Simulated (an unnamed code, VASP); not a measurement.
One calculation of GdN, two programs

Contents of INCAR:

```
SYSTEM = GdN
PREC = Accurate
ENCUT = 520
EDIFF = 1E-8
ISMEAR = -1
SIGMA = 0.05
LREAL = .False.
LASPH = .True.
NELM = 150
ALGO = Normal
ISIF = 2
LWAVE = .False.
LCHARG = .False.
ISPIN = 2
MAGMOM = 7 0
LORBIT = 11
LMAXMIX = 6
GGA = PE
LEFG = .True.
NBANDS = 22
```

Contents of KPOINTS:

```
Automatic mesh
0
Gamma
  15 15 15
  0 0 0
```

The input POSCAR:

```
GdN
1.0
    0.0000000000      2.4917936937      2.4917936937
    2.4917936937      0.0000000000      2.4917936937
    2.4917936937      2.4917936937      0.0000000000
Gd N
1 1
Direct
    0.0000000000      0.0000000000      0.0000000000
    0.5000000000      0.5000000000      0.5000000000
```

Input for the unnamed code:

```yaml
crystal:
  lattice:
    - [0.0, 2.4917936937, 2.4917936937]
    - [2.4917936937, 0.0, 2.4917936937]
    - [2.4917936937, 2.4917936937, 0.0]
  atoms:
    - { symbol: Gd, position: [0.0, 0.0, 0.0], spin: 7.0 }
    - { symbol: "N", position: [0.5, 0.5, 0.5] }
magnetization:
  spin_polarized: true
kpoints:
  mp_grid: { grid: [15, 15, 15] }
  band_path:
    path:
      - [0.0, 0.0, 0.0]
      - [0.5, 0.0, 0.5]
      - [0.625, 0.25, 0.625]
      - [0.375, 0.375, 0.75]
      - [0.0, 0.0, 0.0]
      - [0.5, 0.5, 0.5]
      - [0.5, 0.25, 0.75]
      - [0.5, 0.0, 0.5]
    npoints: 8
scf:
  occupations: { method: fermi_dirac, width: 0.05 }
hamiltonian:
  xc: pbe
  pseudopotentials: { kind: all_electron, datasets: crystal }
output:
  forces: true
  stress: true
  eigenvalues: true
  efg: { contact_densities: true }
```

Alike in both runs: task electric field gradients; functional PBE; k mesh 15 × 15 × 15; occupations fermi-dirac, width 0.05 eV; collinear spin.

|  | VASP | unnamed code |
| --- | --- | --- |
| version | VASP 6.6.1 | unnamed code |
| potentials or method | VASP PAW PBE potentials, release 64 (Gd, N), cutoff 520 eV | all-electron PAW with datasets made for the crystal, scalar-relativistic |

```csv
,VASP,unnamed code,unnamed code less VASP
pressure (GPa),0.1,0.0,-0.06
net moment per atom (μB),3.50,3.50,0.000
size of the moment on the site where the two differ most (μB),6.80,6.86,+0.060
```

Site moments also hang on the region over which each program counts them. The unnamed code ran all-electron here, and VASP with PAW potentials.

Neither program's run includes spin-orbit coupling.
